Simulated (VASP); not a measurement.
# CoSi (P2_13) in VASP: notebook

Runs on CoSi. Level: PBE. Tasks: single point, relaxation of cell and atoms.

Program: VASP 6.6.1. These are calculated values, not measurements. Logs are shortened: lines on timing, memory, paths and dates and some standing lists are left out, and cuts for length are marked.

**1. The cell of the first run**

It takes space group P2_13 (No. 198, cubic). The conventional cell has a = 4.431 Å, b = 4.431 Å, c = 4.431 Å, α = 90.00°, β = 90.00°, γ = 90.00°. Within 3.1 Å of Co (site symmetry 3) lie 7 Si at 2.32 to 2.43 Å and 6 Co at 2.72 Å. Si (site symmetry 3) has 7 Co at 2.32 to 2.43 Å and 6 Si at 2.74 Å within 3.1 Å.

**2. Single point, PBE**

INCAR

```
PREC     = Accurate       # precision mode
ENCUT    = 520            # plane-wave cutoff, eV
EDIFF    = 1E-6           # SCF threshold, eV
ISMEAR   = 0              # smearing method
SIGMA    = 0.05           # smearing width, eV
LREAL    = F              # projectors in reciprocal space
LASPH    = T              # aspherical terms in the spheres
NELM     = 100            # most SCF steps
ALGO     = Normal         # electronic algorithm
ISIF     = 2              # what is computed and relaxed
LWAVE    = F              # write WAVECAR
LCHARG   = T              # write CHGCAR
GGA      = PE             # functional
LELF     = T              # ELF
LVHAR    = T            
NBANDS   = 36             # bands
```

KPOINTS

```
regular mesh
0
Gamma
  8 8 8
```

POSCAR

```
CoSi
1.0
    4.4307937200      0.0000000000      0.0000000000
    0.0000000000      4.4307937200      0.0000000000
    0.0000000000      0.0000000000      4.4307937200
Co Si
4 4
Direct
    0.1450289827      0.1450289827      0.1450289827
    0.3549710173      0.8549710173      0.6450289827
    0.6450289827      0.3549710173      0.8549710173
    0.8549710173      0.6450289827      0.3549710173
    0.8431659226      0.8431659226      0.8431659226
    0.6568340774      0.1568340774      0.3431659226
    0.3431659226      0.6568340774      0.1568340774
    0.1568340774      0.3431659226      0.6568340774
```

Potentials or basis: VASP PAW PBE potentials, release 64 (Co, Si).

Run with:

```console
$ cat potpaw_PBE.64/Co/POTCAR potpaw_PBE.64/Si/POTCAR > POTCAR
$ mpirun -np 1 vasp_std > vasp.out
```

OUTCAR:

```text
PREC = Accurate
   ENCUT = 520
   EDIFF = 1E-6
   ISMEAR = 0
   LREAL = F
   LASPH = T
   NELM = 100
   ISIF = 2
   GGA = PE

 ion  position               nearest neighbor table
   1  0.145  0.145  0.145-   5 2.32   6 2.34   7 2.34   8 2.34   7 2.43   8 2.43   6 2.43   3 2.72
                             4 2.72   2 2.72   2 2.72   4 2.72   3 2.72
   2  0.355  0.855  0.645-   6 2.32   5 2.34   7 2.34   8 2.34   7 2.43   8 2.43   5 2.43   1 2.72
                             1 2.72   3 2.72   3 2.72   4 2.72   4 2.72
   3  0.645  0.355  0.855-   7 2.32   6 2.34   5 2.34   8 2.34   8 2.43   6 2.43   5 2.43   1 2.72
                             4 2.72   2 2.72   2 2.72   4 2.72   1 2.72
   4  0.855  0.645  0.355-   8 2.32   6 2.34   7 2.34   5 2.34   6 2.43   5 2.43   7 2.43   1 2.72
                             3 2.72   2 2.72   1 2.72   2 2.72   3 2.72
   5  0.843  0.843  0.843-   1 2.32   2 2.34   3 2.34   4 2.34   3 2.43   4 2.43   2 2.43   6 2.74
                             7 2.74   8 2.74   6 2.74   8 2.74   7 2.74
   6  0.657  0.157  0.343-   2 2.32   1 2.34   3 2.34   4 2.34   3 2.43   4 2.43   1 2.43   8 2.74
                             5 2.74   5 2.74   7 2.74   7 2.74   8 2.74
   7  0.343  0.657  0.157-   3 2.32   2 2.34   1 2.34   4 2.34   4 2.43   2 2.43   1 2.43   8 2.74
                             5 2.74   8 2.74   6 2.74   6 2.74   5 2.74
   8  0.157  0.343  0.657-   4 2.32   2 2.34   3 2.34   1 2.34   2 2.43   1 2.43   3 2.43   7 2.74
                             5 2.74   7 2.74   5 2.74   6 2.74   6 2.74

  LATTYP: Found a simple cubic cell.
 ALAT       =     4.4307937200

  Lattice vectors:

 A1 = (   4.4307937200,   0.0000000000,   0.0000000000)
 A2 = (   0.0000000000,   4.4307937200,   0.0000000000)
 A3 = (   0.0000000000,   0.0000000000,   4.4307937200)

Analysis of symmetry for initial positions (statically):
=====================================================================
 Subroutine PRICEL returns:
 Original cell was already a primitive cell.

 Routine SETGRP: Setting up the symmetry group for a
 simple cubic supercell.

 Subroutine GETGRP returns: Found 12 space group operations
 (whereof  3 operations were pure point group operations)
 out of a pool of 48 trial point group operations.

The static configuration has the point symmetry C_3 .
 The point group associated with its full space group is T   .

Analysis of symmetry for dynamics (positions and initial velocities):
=====================================================================
 Subroutine PRICEL returns:
 Original cell was already a primitive cell.

 Routine SETGRP: Setting up the symmetry group for a
 simple cubic supercell.

 Subroutine GETGRP returns: Found 12 space group operations
 (whereof  3 operations were pure point group operations)
 out of a pool of 48 trial point group operations.

The dynamic configuration has the point symmetry C_3 .
 The point group associated with its full space group is T   .

 Subroutine INISYM returns: Found 12 space group operations
 (whereof  3 operations are pure point group operations),
 and found     1 'primitive' translations

----------------------------------------------------------------------------------------

                                     Primitive cell

  volume of cell :      86.9850

  direct lattice vectors                    reciprocal lattice vectors
     4.430793720  0.000000000  0.000000000     0.225693197  0.000000000  0.000000000
     0.000000000  4.430793720  0.000000000     0.000000000  0.225693197  0.000000000
     0.000000000  0.000000000  4.430793720     0.000000000  0.000000000  0.225693197

  length of vectors
     4.430793720  4.430793720  4.430793720     0.225693197  0.225693197  0.225693197

  position of ions in fractional coordinates (direct lattice)
     0.145028983  0.145028983  0.145028983
     0.354971017  0.854971017  0.645028983
     0.645028983  0.354971017  0.854971017
     0.854971017  0.645028983  0.354971017
     0.843165923  0.843165923  0.843165923
     0.656834077  0.156834077  0.343165923
     0.343165923  0.656834077  0.156834077
     0.156834077  0.343165923  0.656834077

  ion indices of the primitive-cell ions
   primitive index   ion index
                 1           1
                 2           2
                 3           3
                 4           4
                 5           5
                 6           6
                 7           7
                 8           8

----------------------------------------------------------------------------------------

 KPOINTS: regular mesh

Automatic generation of k-mesh.
 Grid dimensions read from file:
 generate k-points for:    8    8    8

 Generating k-lattice:

  Cartesian coordinates                     Fractional coordinates (reciprocal lattice)
     0.028211650  0.000000000  0.000000000     0.125000000  0.000000000  0.000000000
     0.000000000  0.028211650  0.000000000     0.000000000  0.125000000  0.000000000
     0.000000000  0.000000000  0.028211650     0.000000000  0.000000000  0.125000000

  Length of vectors
     0.028211650  0.028211650  0.028211650

  Shift w.r.t. Gamma in fractional coordinates (k-lattice)
     0.000000000  0.000000000  0.000000000

 Subroutine IBZKPT returns following result:
 ===========================================

 Found     45 irreducible k-points:

 Following reciprocal coordinates:
            Coordinates               Weight
  0.000000  0.000000  0.000000      1.000000
  0.125000  0.000000  0.000000      6.000000
  0.250000  0.000000  0.000000      6.000000
  0.375000  0.000000  0.000000      6.000000
  0.500000  0.000000  0.000000      3.000000
  0.125000  0.125000  0.000000     12.000000
[... 16 lines left out ...]
  0.250000  0.125000  0.125000     24.000000
  0.375000  0.125000  0.125000     24.000000
 [... further k-points ...]
   k-points           NKPTS =     45   k-points in BZ     NKDIM =     45   number of bands    NBANDS=     36
   number of dos      NEDOS =    301   number of ions     NIONS =      8
   total plane-waves  NPLWV =  46656
   dimension x,y,z NGX =    36 NGY =   36 NGZ =   36
   dimension x,y,z NGXF=    72 NGYF=   72 NGZF=   72
   ions per type =               4   4
   NGX,Y,Z   is equivalent  to a cutoff of  13.51, 13.51, 13.51 a.u.
   NGXF,Y,Z  is equivalent  to a cutoff of  27.01, 27.01, 27.01 a.u.
 SYSTEM =  unknown system
   PREC   = accura    normal or accurate (medium, high low for compatibility)
   ISTART =      0    job   : 0-new  1-cont  2-samecut
   ICHARG =      2    charge: 1-file 2-atom 10-const
   ISPIN  =      1    spin polarized calculation?
   LNONCOLLINEAR =      F non collinear calculations
   LSORBIT =      F    spin-orbit coupling
   LASPH  =      T    aspherical Exc in radial PAW
   ENCUT  =  520.0 eV  38.22 Ry    6.18 a.u.   8.24  8.24  8.24*2*pi/ulx,y,z
   NELM   =    100;   NELMIN=  2; NELMDL= -5     # of ELM steps
   EDIFF  = 0.1E-05   stopping-criterion for ELM
   LREAL  =      F    real-space projection
   EDIFFG = 0.1E-04   stopping-criterion for IOM
   NSW    =      0    number of steps for IOM
   IBRION =     -1    ionic relax: 0-MD 1-quasi-New 2-CG
   NFREE  =      0    steps in history (QN), initial steepest desc. (CG)
   ISIF   =      2    stress and relaxation
   ISYM   =      2    0-nonsym 1-usesym 2-fastsym
   POTIM  = 0.5000    time-step for ionic-motion
   TEBEG  =    0.0;   TEEND  =   0.0 temperature during run
   PSTRESS=    0.0 pullay stress
   NELECT =      52.0000    total number of electrons
   NUPDOWN=      -1.0000    fix difference up-down
   EMIN   =  10.00;   EMAX   =-10.00  energy-range for DOS
   EFERMI =   0.00;   METHOD = LEGACY
   ISMEAR =     0;   SIGMA  =   0.05  broadening in eV -4-tet -1-fermi 0-gaus
   EFERMI_NEDOS =   21; number of points for ismear=-14 and -15
   IALGO  =     38    algorithm
   IMIX   =      4    mixing-type and parameters
     AMIX     =   0.40;   BMIX     =  1.00
     AMIX_MAG =   1.60;   BMIX_MAG =  1.00
  volume/ion in A,a.u.               =      10.87        73.38
  Fermi-wavevector in a.u.,A,eV,Ry     =   1.379096  2.606113 25.876989  1.901905
  Thomas-Fermi vector in A             =   2.504097
   LORBIT       =      0    0 simple, 1 ext, 2 COOP (PROOUT), +10 PAW based schemes
   GGA     = PE    functional components
   LHFCALC =     F    Hartree Fock is set to
   AEXX    =    0.0000 exact exchange contribution
   IVDW    =     0    specifies the selected vdW correction
   LEPSILON=     F    determine dielectric tensor
   LRPA    =     F    only Hartree local field effects (RPA)
 non-spin polarized calculation
 Gauss-broadening in eV      SIGMA  =   0.05
  energy-cutoff  :      520.00
  volume of cell :       86.99
 maximum number of plane-waves:      2360
 NGX is ok and might be reduce to    36

 number of electron      52.0000004 magnetization

 Free energy of the ion-electron system (eV)
  ---------------------------------------------------
  ext. energy  EPLUGINS =         0.00000000
  ---------------------------------------------------
  free energy    TOTEN  =       -54.74883878 eV

  energy without entropy =      -54.74669926  energy(sigma->0) =      -54.74776902

 E-fermi :  12.1028     XC(G=0): -12.8671

 val. band max:       12.1023609712   @ k =   0.5000   0.5000   0.3750
 cond. band min:      12.2408830919   @ k =   0.3750   0.3750   0.3750
 fundamental gap:      0.1385221206
 Fermi energy:        12.1027620179

 k-point     1 :       0.0000    0.0000    0.0000
  band No.  band energies     occupation
      1      -1.5639      2.00000
      2       3.9303      2.00000
      3       3.9303      2.00000
      4       3.9303      2.00000
      5       6.6307      2.00000
      6       6.6307      2.00000
[... 28 lines left out ...]
     35      15.6774      0.00000
     36      16.9707      0.00000
[... 866 lines left out ...]
      6       6.4998      2.00000
[... 28 lines left out ...]
     35      16.9451      0.00000
     36      17.7549      0.00000

 [... further k-points ...]

------------------------ aborting loop because EDIFF is reached ----------------------------------------

  FORCE on cell =-STRESS in cart. coord.  units (eV):
  Direction    XX          YY          ZZ          XY          YZ          ZX
  --------------------------------------------------------------------------------------
  -------------------------------------------------------------------------------------
  Total       -0.0624190     -0.0624190     -0.0624190      0.0000000     -0.0000000      0.0000000
  in kB       -1.1496958     -1.1496958     -1.1496958      0.0000000     -0.0000000      0.0000000
  external PRESSURE =      -1.1496958 kB  Pullay stress =       0.0000000 kB

 VOLUME and BASIS-vectors are now :
 -----------------------------------------------------------------------------
  energy-cutoff  :      520.00
  volume of cell :       86.99
      direct lattice vectors                 reciprocal lattice vectors
     4.430793720  0.000000000  0.000000000     0.225693197  0.000000000  0.000000000
     0.000000000  4.430793720  0.000000000     0.000000000  0.225693197  0.000000000
     0.000000000  0.000000000  4.430793720     0.000000000  0.000000000  0.225693197

 POSITION                                       TOTAL-FORCE (eV/Angst)
 -----------------------------------------------------------------------------------
      0.64259      0.64259      0.64259         0.000994      0.000994      0.000994
      1.57280      3.78820      2.85799        -0.000994     -0.000994      0.000994
      2.85799      1.57280      3.78820         0.000994     -0.000994     -0.000994
      3.78820      2.85799      1.57280        -0.000994      0.000994     -0.000994
      3.73589      3.73589      3.73589         0.002102      0.002102      0.002102
      2.91030      0.69490      1.52050        -0.002102     -0.002102      0.002102
      1.52050      2.91030      0.69490         0.002102     -0.002102     -0.002102
      0.69490      1.52050      2.91030        -0.002102      0.002102     -0.002102
 -----------------------------------------------------------------------------------
    total drift:                               -0.000000      0.000000      0.000000

  FREE ENERGIE OF THE ION-ELECTRON SYSTEM (eV)
  ---------------------------------------------------
  free  energy   TOTEN  =       -54.7488387819 eV

  energy  without entropy=      -54.7466992587  energy(sigma->0) =      -54.74776902
```

Run time: 3.8 min. Hardware: 1 thread of AMD EPYC 7R43 (Zen 3), shared host; peak memory 0.23 GiB.

What came out:

- Free energy: -54.7488 eV
- Pressure: -0.1 GPa
- Largest force: 0.004 eV/Å
- Band gap on the k mesh: zero (bands 26 and 27 overlap by 0.21 eV)

Forces on the atoms (eV/Å):
```
Co   0.001  0.001  0.001
Co  -0.001 -0.001  0.001
Co   0.001 -0.001 -0.001
Co  -0.001  0.001 -0.001
Si   0.002  0.002  0.002
Si  -0.002 -0.002  0.002
Si   0.002 -0.002 -0.002
Si  -0.002  0.002 -0.002
```

Spin polarisation is off, so any magnetic state and its effect on volume and gap are missing.

**3. Single point, PBE**

INCAR

```
SYSTEM = CoSi
  PREC = Accurate
  ENCUT = 520
  EDIFF = 1E-6
  ISMEAR = 0
  SIGMA = 0.05
  LREAL = .FALSE.
  LASPH = .TRUE.
  NELM = 80
  ALGO = Normal
  ISIF = 2
  LWAVE = .FALSE.
  LCHARG = .TRUE.
  GGA = PE
  LELF = .TRUE.
  LVHAR = .TRUE.
  NBANDS = 36
```

KPOINTS

```
regular mesh
0
G
  8 8 8
  0 0 0
```

POSCAR is that of step 2.

Potentials or basis: VASP PAW PBE potentials, release 64 (Co, Si).

Run with:

```console
$ cat potpaw_PBE.64/Co/POTCAR potpaw_PBE.64/Si/POTCAR > POTCAR
$ mpirun -np 1 vasp_std > vasp.out
```

Run time: 3.7 min. Hardware: 1 thread of AMD EPYC 7R43 (Zen 3), shared host; peak memory 0.23 GiB.

The run converged. Its results:

| Quantity | Value |
| --- | --- |
| Free energy | -54.7488 eV |
| Pressure | -0.1 GPa |
| Largest force | 0.004 eV/Å |
| Band gap on the k mesh | zero (bands 26 and 27 overlap by 0.21 eV) |

Forces in eV/Å, atoms in the order of the input:
```
Co   0.001  0.001  0.001
Co  -0.001 -0.001  0.001
Co   0.001 -0.001 -0.001
Co  -0.001  0.001 -0.001
Si   0.002  0.002  0.002
Si  -0.002 -0.002  0.002
Si   0.002 -0.002 -0.002
Si  -0.002  0.002 -0.002
```

Levels at points of the mesh, in eV from the Fermi level:
```tsv
k point	band 22	band 23	band 24	band 25	band 26	band 27	band 28	band 29	band 30	band 31
(0.00, 0.00, 0.00)	-0.90	-0.77	-0.77	0.00	0.00	0.00	2.50	2.50	2.50	2.92
(0.50, 0.00, 0.00)	-1.03	-0.64	-0.64	-0.48	-0.48	1.01	1.01	1.49	1.49	4.28
(0.50, 0.50, 0.00)	-1.48	-0.99	-0.99	-0.03	-0.03	0.59	0.59	2.01	2.01	2.51
(0.50, 0.50, 0.50)	-1.21	-1.21	-1.21	-0.22	-0.22	-0.22	-0.22	5.41	5.41	5.41
```

Spin polarisation is off, so any magnetic state and its effect on volume and gap are missing.

**4. Relaxation of cell and atoms, PBE**

INCAR

```
SYSTEM = CoSi
PREC = Accurate
ENCUT = 600
EDIFF = 1E-6
ISMEAR = 0
SIGMA = 0.05
LREAL = .FALSE.
LASPH = .TRUE.
NELM = 80
ALGO = Normal
ISIF = 3
LWAVE = .FALSE.
LCHARG = .FALSE.
GGA = PE
IBRION = 2
NSW = 50
EDIFFG = -0.01
```

KPOINTS

```
Automatic mesh
0
G
  8 8 8
  0 0 0
```

POSCAR is that of step 3.

Run with:

```console
$ cat potpaw_PBE.64/Co/POTCAR potpaw_PBE.64/Si/POTCAR > POTCAR
$ mpirun -np 1 vasp_std > vasp.out
```

Wall time 5.6 min (1 thread of AMD EPYC 7R43 (Zen 3), shared host); peak memory 0.25 GiB.

The run converged. Its results:

* Free energy: -54.7482 eV
* Relaxed volume: 10.86 Å³/atom
* Relaxed cell: a = 4.430 Å, b = 4.430 Å, c = 4.430 Å, α = 90.00°, β = 90.00°, γ = 90.00°
* Space group after relaxing (to 0.1 Å): P2_13 (No. 198)
* Energy gained by relaxing: 0.0 meV/atom
* Ionic steps: 3
* Pressure after relaxing: 0.1 GPa
* Largest force after relaxing: 0.003 eV/Å
* Band gap on the k mesh: zero (bands 26 and 27 overlap by 0.21 eV)

Forces on the atoms (eV/Å):
```
Co   0.002  0.002  0.002
Co  -0.002 -0.002  0.002
Co   0.002 -0.002 -0.002
Co  -0.002  0.002 -0.002
Si   0.002  0.002  0.002
Si  -0.002 -0.002  0.002
Si   0.002 -0.002 -0.002
Si  -0.002  0.002 -0.002
```

Final structure:
```
Co Si
1.0
     4.42956    0.00000    0.00000
     0.00000    4.42956    0.00000
     0.00000    0.00000    4.42956
Co Si
4 4
Cartesian
  0.6424 0.6424 0.6424
  1.5723 3.7871 2.8572
  2.8572 1.5723 3.7871
  3.7871 2.8572 1.5723
  3.7349 3.7349 3.7349
  2.9094 0.6947 1.5201
  1.5201 2.9094 0.6947
  0.6947 1.5201 2.9094
```

Levels at points of the mesh, in eV from the Fermi level:
```tsv
k point	band 22	band 23	band 24	band 25	band 26	band 27	band 28	band 29	band 30	band 31
(0.00, 0.00, 0.00)	-0.90	-0.77	-0.77	0.00	0.00	0.00	2.50	2.50	2.50	2.92
(0.50, 0.00, 0.00)	-1.03	-0.64	-0.64	-0.48	-0.48	1.01	1.01	1.49	1.49	4.29
(0.50, 0.50, 0.00)	-1.48	-0.99	-0.99	-0.03	-0.03	0.59	0.59	2.01	2.01	2.52
(0.50, 0.50, 0.50)	-1.21	-1.21	-1.21	-0.22	-0.22	-0.22	-0.22	5.42	5.42	5.42
```

The gap in the log of VASP goes by the Fermi energy; the results here count the filled bands.